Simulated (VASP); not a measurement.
Write the native input for VASP 6.6.1 that does the following.

| Quantity | Value |
| --- | --- |
| Task | single point |
| Functional | r2SCAN |
| Potentials or basis | VASP PAW PBE potentials, release 64 (Fe) |
| Cutoff | 520 eV |
| k mesh | 16 × 16 × 16 |
| Occupations | fermi-dirac, width 0.1 eV |
| Spin | no spin polarisation |
| Dipole correction | no |
| Further INCAR settings | ALGO = Normal; EDIFF = 1e-07; NBANDS = 10 |

Crystal: Fe.

```
CELL_PARAMETERS angstrom
2.26864 0.00000 0.00000
0.00000 2.26864 0.00000
0.00000 0.00000 2.26864
ATOMIC_POSITIONS crystal
Fe 0.00000 0.00000 0.00000
```

This cell differs from its parent crystal: volume scaled by 1.04.

One way to write it, as run:

POSCAR

```
Fe
1.0
    2.2686417448      0.0000000000      0.0000000000
    0.0000000000      2.2686417448      0.0000000000
    0.0000000000      0.0000000000      2.2686417448
Fe
1
Direct
    0.0000000000      0.0000000000      0.0000000000
```

INCAR.step1

```
PREC = Accurate ; ENCUT = 520
ISMEAR = -1 ; SIGMA = 0.1
LREAL = F ; LASPH = T
NELM = 80 ; NBANDS = 10
GGA = PE ; ALGO = Normal
EDIFF = 1E-4 ; LWAVE = T
LCHARG = F
```

INCAR.step2

```
PREC = Accurate ; ENCUT = 520
EDIFF = 1E-7 ; ISMEAR = -1
SIGMA = 0.1 ; LREAL = F
LASPH = T ; NELM = 80
ALGO = Normal ; ISIF = 2
LWAVE = F ; LCHARG = T
METAGGA = R2SCAN ; LMIXTAU = T
LELF = T ; LVHAR = T
NBANDS = 10 ; ISTART = 1
```

KPOINTS

```
Automatic mesh
0
Gamma
  16 16 16
```

Potentials or basis: VASP PAW PBE potentials, release 64 (Fe).

The run is started by

```console
$ cat potpaw_PBE.64/Fe/POTCAR > POTCAR
$ cp INCAR.step1 INCAR
$ mpirun -np 1 vasp_std > vasp.out
$ cp INCAR.step2 INCAR
$ mpirun -np 1 vasp_std > vasp.out
```

Results of the run:

* Pressure: -8.0 GPa
* Band gap on the k mesh: zero (band 4 reaches 7.79 eV, above the bottom of band 5 at 5.01 eV)

Caveat: the PAW data sets were made with another functional, which shifts forces and pressure a little; the run has no spin polarisation.

Run time: 25 s on 1 thread of Intel(R) Xeon(R) 6975P-C (Granite Rapids) (shared host), peak memory 0.13 GiB.
